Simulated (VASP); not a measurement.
# MgO in VASP: single point with PBE+D3(BJ)

Aim: the single point of MgO with PBE+D3(BJ).

Program: VASP 6.6.1. These are calculated values, not measurements. Logs are shortened: lines on timing, memory, paths and dates and some standing lists are left out, and cuts for length are marked.

## (1) The cell of the first run

The cell holds a slab with vacuum, 4 atoms: a = 3.295 Å, b = 3.295 Å, c = 17.500 Å, α = 90.00°, β = 90.00°, γ = 120.00°.

## (2) Single point, PBE+D3(BJ) (layers slid over each other)

INCAR

```
  PREC = Accurate
  ENCUT = 520
  EDIFF = 1E-6
  ISMEAR = 0
  SIGMA = 0.05
  LREAL = F
  LASPH = T
  NELM = 120
  ALGO = Normal
  ISIF = 2
  LWAVE = F
  LCHARG = T
  LDIPOL = T
  IDIPOL = 3
  DIPOL = 0.5 0.5 0.366
  GGA = PE
  IVDW = 12
  LELF = T
  LVHAR = T
  LVACPOTAV = T
  NBANDS = 16
  GGA_COMPAT = F
  NELMDL = -8
```

KPOINTS

```
Automatic mesh
0
Gamma
  9 9 1
```

POSCAR

```
MgO
1.0
    3.2945170974      0.0000000000      0.0000000000
   -1.6472585487      2.8531354995      0.0000000000
    0.0000000000      0.0000000000     17.5000000000
Mg O
2 2
Direct
    0.3333333333      0.6666666667      0.2571428571
    0.6666666667      1.3333333333      0.4742857143
    0.6666666667      0.3333333333      0.2571428571
    0.3333333333      1.6666666667      0.4742857143
```

Potentials or basis: VASP PAW PBE potentials, release 64 (Mg, O).

Started as:

```console
> cat potpaw_PBE.64/Mg/POTCAR potpaw_PBE.64/O/POTCAR > POTCAR
> mpirun -np 1 vasp_std > vasp.out
```

OUTCAR:

```text
PREC = Accurate
   ENCUT = 520
   EDIFF = 1E-6
   ISMEAR = 0
   LREAL = F
   LASPH = T
   NELM = 120
   ISIF = 2
   GGA = PE
   IVDW = 12
   NELMDL = -8
 IVDW          = 12

 ion  position               nearest neighbor table
   1  0.333  0.667  0.257-   3 1.90   3 1.90   3 1.90
   2  0.667  0.333  0.474-   4 1.90   4 1.90   4 1.90
   3  0.667  0.333  0.257-   1 1.90   1 1.90   1 1.90
   4  0.333  0.667  0.474-   2 1.90   2 1.90   2 1.90

  LATTYP: Found a hexagonal cell.
 ALAT       =     3.2945170974
 C/A-ratio  =     5.3118558753

  Lattice vectors:

 A1 = (   3.2945170974,   0.0000000000,   0.0000000000)
 A2 = (  -1.6472585487,   2.8531354995,   0.0000000000)
 A3 = (   0.0000000000,   0.0000000000,  17.5000000000)

Analysis of symmetry for initial positions (statically):
=====================================================================
 Subroutine PRICEL returns:
 Original cell was already a primitive cell.

 Routine SETGRP: Setting up the symmetry group for a
 hexagonal supercell.

 Subroutine GETGRP returns: Found 12 space group operations
 (whereof  6 operations were pure point group operations)
 out of a pool of 24 trial point group operations.

The static configuration has the point symmetry C_3v.
 The point group associated with its full space group is D_3d.

Analysis of symmetry for dynamics (positions and initial velocities):
=====================================================================
 Subroutine PRICEL returns:
 Original cell was already a primitive cell.

 Routine SETGRP: Setting up the symmetry group for a
 hexagonal supercell.

 Subroutine GETGRP returns: Found 12 space group operations
 (whereof  6 operations were pure point group operations)
 out of a pool of 24 trial point group operations.

The dynamic configuration has the point symmetry C_3v.
 The point group associated with its full space group is D_3d.

 Subroutine INISYM returns: Found 12 space group operations
 (whereof  6 operations are pure point group operations),
 and found     1 'primitive' translations

----------------------------------------------------------------------------------------

                                     Primitive cell

  volume of cell :     164.4948

  direct lattice vectors                    reciprocal lattice vectors
     3.294517097  0.000000000  0.000000000     0.303534621  0.175245795  0.000000000
    -1.647258549  2.853135500  0.000000000     0.000000000  0.350491591  0.000000000
     0.000000000  0.000000000 17.500000000     0.000000000  0.000000000  0.057142857

  length of vectors
     3.294517097  3.294517097 17.500000000     0.350491591  0.350491591  0.057142857

  position of ions in fractional coordinates (direct lattice)
     0.333333333  0.666666667  0.257142857
     0.666666667  0.333333333  0.474285714
     0.666666667  0.333333333  0.257142857
     0.333333333  0.666666667  0.474285714

  ion indices of the primitive-cell ions
   primitive index   ion index
                 1           1
                 2           2
                 3           3
                 4           4

----------------------------------------------------------------------------------------

 KPOINTS: Automatic mesh

Automatic generation of k-mesh.
 Grid dimensions read from file:
 generate k-points for:    9    9    1

 Generating k-lattice:

  Cartesian coordinates                     Fractional coordinates (reciprocal lattice)
     0.033726069  0.019471755  0.000000000     0.111111111  0.000000000  0.000000000
     0.000000000  0.038943510  0.000000000     0.000000000  0.111111111  0.000000000
     0.000000000  0.000000000  0.057142857     0.000000000  0.000000000  1.000000000

  Length of vectors
     0.038943510  0.038943510  0.057142857

  Shift w.r.t. Gamma in fractional coordinates (k-lattice)
     0.000000000  0.000000000  0.000000000

 Subroutine IBZKPT returns following result:
 ===========================================

 Found     12 irreducible k-points:

 Following reciprocal coordinates:
            Coordinates               Weight
  0.000000  0.000000  0.000000      1.000000
  0.111111  0.000000  0.000000      6.000000
  0.222222  0.000000  0.000000      6.000000
  0.333333 -0.000000  0.000000      6.000000
  0.444444  0.000000  0.000000      6.000000
  0.111111  0.111111  0.000000      6.000000
  0.222222  0.111111  0.000000     12.000000
  0.333333  0.111111  0.000000     12.000000
  0.444444  0.111111  0.000000      6.000000
  0.222222  0.222222  0.000000      6.000000
  0.333333  0.222222  0.000000     12.000000
  0.333333  0.333333  0.000000      2.000000
   k-points           NKPTS =     12   k-points in BZ     NKDIM =     12   number of bands    NBANDS=     16
   number of dos      NEDOS =    301   number of ions     NIONS =      4
   total plane-waves  NPLWV = 109760
   dimension x,y,z NGX =    28 NGY =   28 NGZ =  140
   dimension x,y,z NGXF=    56 NGYF=   56 NGZF=  280
   ions per type =               2   2
   NGX,Y,Z   is equivalent  to a cutoff of  14.13, 14.13, 13.30 a.u.
   NGXF,Y,Z  is equivalent  to a cutoff of  28.26, 28.26, 26.60 a.u.
 SYSTEM =  unknown system
   PREC   = accura    normal or accurate (medium, high low for compatibility)
   ISTART =      0    job   : 0-new  1-cont  2-samecut
   ICHARG =      2    charge: 1-file 2-atom 10-const
   ISPIN  =      1    spin polarized calculation?
   LNONCOLLINEAR =      F non collinear calculations
   LSORBIT =      F    spin-orbit coupling
   LASPH  =      T    aspherical Exc in radial PAW
   ENCUT  =  520.0 eV  38.22 Ry    6.18 a.u.   6.13  6.13 32.54*2*pi/ulx,y,z
   NELM   =    120;   NELMIN=  2; NELMDL= -8     # of ELM steps
   EDIFF  = 0.1E-05   stopping-criterion for ELM
   LREAL  =      F    real-space projection
   EDIFFG = 0.1E-04   stopping-criterion for IOM
   NSW    =      0    number of steps for IOM
   IBRION =     -1    ionic relax: 0-MD 1-quasi-New 2-CG
   NFREE  =      0    steps in history (QN), initial steepest desc. (CG)
   ISIF   =      2    stress and relaxation
   ISYM   =      2    0-nonsym 1-usesym 2-fastsym
   POTIM  = 0.5000    time-step for ionic-motion
   TEBEG  =    0.0;   TEEND  =   0.0 temperature during run
   PSTRESS=    0.0 pullay stress
   NELECT =      16.0000    total number of electrons
   NUPDOWN=      -1.0000    fix difference up-down
   EMIN   =  10.00;   EMAX   =-10.00  energy-range for DOS
   EFERMI =   0.00;   METHOD = LEGACY
   ISMEAR =     0;   SIGMA  =   0.05  broadening in eV -4-tet -1-fermi 0-gaus
   EFERMI_NEDOS =   21; number of points for ismear=-14 and -15
   IALGO  =     38    algorithm
   IMIX   =      4    mixing-type and parameters
     AMIX     =   0.40;   BMIX     =  1.00
     AMIX_MAG =   1.60;   BMIX_MAG =  1.00
  volume/ion in A,a.u.               =      41.12       277.52
  Fermi-wavevector in a.u.,A,eV,Ry     =   0.752889  1.422753  7.712345  0.566841
  Thomas-Fermi vector in A             =   1.850203
   LORBIT       =      0    0 simple, 1 ext, 2 COOP (PROOUT), +10 PAW based schemes
   GGA     = PE    functional components
   LHFCALC =     F    Hartree Fock is set to
   AEXX    =    0.0000 exact exchange contribution
   IVDW    =    12    specifies the selected vdW correction
   LEPSILON=     F    determine dielectric tensor
   LRPA    =     F    only Hartree local field effects (RPA)
 non-spin polarized calculation
 Gauss-broadening in eV      SIGMA  =   0.05
  energy-cutoff  :      520.00
  volume of cell :      164.49
 maximum number of plane-waves:      4470
 NGX is ok and might be reduce to    28
   NGX = 13   NGY = 13   NGZ = 65

 dipolmoment           0.000000      0.000000      0.000089 electrons x Angstroem

 number of electron      15.9999996 magnetization

 dipolmoment           0.000000      0.000000     -0.000000 electrons x Angstroem

 Free energy of the ion-electron system (eV)
  ---------------------------------------------------
  ext. energy  EPLUGINS =         0.00000000
  ---------------------------------------------------
  free energy    TOTEN  =       -22.03784263 eV

  energy without entropy =      -22.03784263  energy(sigma->0) =      -22.03784263

 E-fermi :  -3.4361     XC(G=0):  -3.7987

 val. band max:       -3.6789775597   @ k =   0.3333   0.2222   0.0000
 cond. band min:      -0.6254714565   @ k =   0.0000   0.0000   0.0000
 fundamental gap:      3.0535061031
 Fermi energy:        -3.4360604911

 k-point     1 :       0.0000    0.0000    0.0000
  band No.  band energies     occupation
      1     -19.0319      2.00000
      2     -19.0028      2.00000
      3      -4.9686      2.00000
      4      -4.3293      2.00000
      5      -3.9973      2.00000
      6      -3.9973      2.00000
[... 8 lines left out ...]
     15       4.9123      0.00000
     16       7.6487      0.00000

 k-point     2 :       0.1111    0.0000    0.0000
  band No.  band energies     occupation
      1     -18.9850      2.00000
      2     -18.9575      2.00000
      3      -4.8738      2.00000
      4      -4.3620      2.00000
      5      -4.3166      2.00000
      6      -4.1935      2.00000
[... 8 lines left out ...]
     15       5.1302      0.00000
     16       7.8346      0.00000

 k-point     3 :       0.2222    0.0000    0.0000
  band No.  band energies     occupation
      1     -18.8637      2.00000
      2     -18.8409      2.00000
      3      -5.0337      2.00000
      4      -4.9582      2.00000
      5      -4.5512      2.00000
      6      -4.0989      2.00000
[... 8 lines left out ...]
     15       5.6896      0.00000
     16       7.7841      0.00000
[... 134 lines left out ...]
 k-point    11 :       0.3333    0.2222    0.0000
  band No.  band energies     occupation
      1     -18.5827      2.00000
      2     -18.5768      2.00000
      3      -5.6828      2.00000
      4      -5.6224      2.00000
      5      -4.8181      2.00000
      6      -4.7876      2.00000
[... 8 lines left out ...]
     15       6.3181      0.00000
     16       6.5684      0.00000

 k-point    12 :       0.3333    0.3333    0.0000
  band No.  band energies     occupation
      1     -18.5554      2.00000
      2     -18.5554      2.00000
      3      -5.3896      2.00000
      4      -5.2991      2.00000
      5      -5.2567      2.00000
      6      -5.2567      2.00000
[... 8 lines left out ...]
     15       5.6407      0.00000
     16       7.1387      0.00000

------------------------ aborting loop because EDIFF is reached ----------------------------------------

 Edisp (eV)   -0.44657

 E8    (eV) :    -0.1814

  FORCE on cell =-STRESS in cart. coord.  units (eV):
  Direction    XX          YY          ZZ          XY          YZ          ZX
  --------------------------------------------------------------------------------------
  -------------------------------------------------------------------------------------
  Total       0.01818     0.01818    -0.87111    -0.00000    -0.00000     0.00000
  in kB       0.17703     0.17703    -8.48459    -0.00000    -0.00000     0.00000
  external pressure =       -2.71 kB  Pullay stress =        0.00 kB

 VOLUME and BASIS-vectors are now :
 -----------------------------------------------------------------------------
  energy-cutoff  :      520.00
  volume of cell :      164.49
      direct lattice vectors                 reciprocal lattice vectors
     3.294517097  0.000000000  0.000000000     0.303534621  0.175245795  0.000000000
    -1.647258549  2.853135500  0.000000000     0.000000000  0.350491591  0.000000000
     0.000000000  0.000000000 17.500000000     0.000000000  0.000000000  0.057142857

 POSITION                                       TOTAL-FORCE (eV/Angst)
 -----------------------------------------------------------------------------------
     -0.00000      1.90209      4.50000        -0.000000     -0.000000      0.199516
      1.64726      0.95105      8.30000        -0.000000      0.000000     -0.199516
      1.64726      0.95105      4.50000         0.000000      0.000000      0.016676
     -0.00000      1.90209      8.30000         0.000000     -0.000000     -0.016676
 -----------------------------------------------------------------------------------
    total drift:                               -0.000000      0.000000      0.000044

  FREE ENERGIE OF THE ION-ELECTRON SYSTEM (eV)
  ---------------------------------------------------
  free  energy   TOTEN  =       -22.4844100405 eV

  energy  without entropy=      -22.4844100405  energy(sigma->0) =      -22.48441004

 vacuum level on the upper side and lower side of the slab         1.870         1.870
```

It took 45 s on 1 thread of Intel Xeon 8481C, shared host; peak memory 0.32 GiB.

What came out:

* Free energy: -22.4844 eV
* Largest force: 0.200 eV/Å
* Band gap on the k mesh: 3.05 eV (least direct gap 3.36 eV)
* Dispersion energy per atom: -0.112 eV

Forces on the atoms (eV/Å):
```
Mg   0.000  0.000  0.200
Mg   0.000  0.000 -0.200
O    0.000  0.000  0.017
O    0.000  0.000 -0.017
```

Levels at points of the mesh, in eV from the valence-band top:
```tsv
k point	band 4	band 5	band 6	band 7	band 8	band 9	band 10	band 11	band 12	band 13
(0.00, 0.00, 0.00)	-0.65	-0.32	-0.32	-0.31	-0.31	3.05	4.18	5.21	6.36	6.40
```

Caveat: the cell differs from its parent crystal (layers slid over each other).
